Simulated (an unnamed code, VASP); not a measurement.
## KF: VASP beside the unnamed code

```xyz
2
Lattice="0.0000 2.6719 2.6719 2.6719 0.0000 2.6719 2.6719 2.6719 0.0000" Properties=species:S:1:pos:R:3 pbc="T T T"
K     0.0000    0.0000    0.0000
F     2.6719    2.6719    2.6719
```

Alike in both runs: task single point; functional HSE06; k mesh 6 × 6 × 6; occupations fermi-dirac, width 0.05 eV; no spin polarisation.

```csv
,VASP,unnamed code
version,VASP 6.6.1,unnamed code
potentials or method,"VASP PAW PBE potentials, release 64 (K_sv, F), cutoff 520 eV",all-electron PAW datasets made for the crystal
```

```tsv
	VASP	unnamed code	unnamed code less VASP
gap on the k mesh at the Fermi level (eV)	8.16	8.18	+0.015
least direct gap on the mesh (eV)	8.16	8.18	+0.015
pressure (GPa)	0.6	0.5	-0.10
```

The unnamed code ran all-electron here, and VASP with PAW potentials.

Run times:

|  | VASP | unnamed code |
| --- | --- | --- |
| wall time | not given | 36 s |
| run on | 1 core | 2 threads |
| processor | Intel Xeon Platinum 8488C (Sapphire Rapids) | Intel Xeon Platinum 8375C (Ice Lake) |
| launch command | `mpirun -np 1 vasp_std > vasp.out` | `dft run input.yaml --threads 2 --pin off --max-ram 8192MiB --backend cpu --events-out ev --progress --plain --runs-dir out` |

Each run was timed once on a shared host, so it is rough. A run may also have computed things that aren't shown. The unnamed code was a development build.
